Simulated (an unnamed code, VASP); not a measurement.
## Two plane-wave programs on ZnO

```xyz
4
Lattice="3.2523 0.0000 0.0000 -1.6262 2.8166 0.0000 0.0000 0.0000 5.2504" Properties=species:S:1:pos:R:3 pbc="T T T"
Zn    0.0000    1.8777    2.6253
Zn    1.6262    0.9389    0.0001
O     1.6262    0.9389    1.9898
O     0.0000    1.8777    4.6150
```

Alike in both runs: functional PBE; dispersion D4; k mesh 6 × 6 × 4; no spin polarisation.

The unnamed code relaxed the structure, and its values are those at the end. VASP's run is a single point on that final structure, the one shown.

|  | VASP | unnamed code |
| --- | --- | --- |
| version | VASP 6.6.1 | unnamed code |
| potentials or method | VASP PAW PBE potentials, release 64 (Zn, O_h), cutoff 1340 eV | plane waves, PAW |
| occupations | gaussian, width 0.01 eV | fixed |
| valence electrons in the cell | 36 | 36 |

|  | VASP | unnamed code | unnamed code less VASP |
| --- | --- | --- | --- |
| pressure (GPa) | 0.8 | 0.0 | -0.84 |

The unnamed code's warnings: structure snapped to symmetry.
